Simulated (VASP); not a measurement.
## MoS2: single point with PBEsol+D4

The system is MoS2, a slab with vacuum.

```
S Mo
1.0
     3.18947    0.00000    0.00000
    -1.59474    2.76217    0.00000
     0.00000    0.00000   24.52000
S Mo
2 1
Direct
  0.66667 0.33333 0.31396
  0.66667 0.33333 0.43949
  0.33333 0.66667 0.37672
```

| Quantity | Value |
| --- | --- |
| Program | VASP 6.6.1 |
| Task | single point |
| Functional | PBEsol |
| Dispersion | D4 |
| Potentials or basis | VASP PAW PBE potentials, release 64 (S, Mo_sv) |
| Cutoff | 400 eV |
| k mesh | 12 × 12 × 1 |
| Occupations | gaussian, width 0.04 eV |
| Spin | no spin polarisation |

- Largest force: 0.015 eV/Å
- Band gap on the k mesh: 1.48 eV (least direct gap 1.63 eV)
- Dispersion energy per atom: -0.165 eV

Forces in eV/Å, atoms in the order of the input:
```
S    0.000  0.000 -0.015
S    0.000  0.000  0.007
Mo   0.000  0.000  0.008
```

Levels at points of the mesh, in eV from the valence-band top:
| k point | band 9 | band 10 | band 11 | band 12 | band 13 | band 14 | band 15 | band 16 | band 17 | band 18 |
| --- | --- | --- | --- | --- | --- | --- | --- | --- | --- | --- |
| (0.00, 0.00, 0.00) | -2.84 | -1.78 | -1.69 | -1.69 | 0.00 | 2.67 | 2.67 | 2.99 | 2.99 | 5.41 |
| (0.50, 0.00, 0.00) | -4.21 | -3.35 | -1.89 | -1.13 | -0.73 | 2.12 | 2.65 | 3.82 | 4.32 | 6.04 |

It took 84 s on 1 thread of Intel(R) Xeon(R) Processor (Emerald Rapids), with other jobs on the host, peak memory 0.28 GiB.

Caveat: the PAW data sets were made with another functional, which shifts forces and pressure a little.
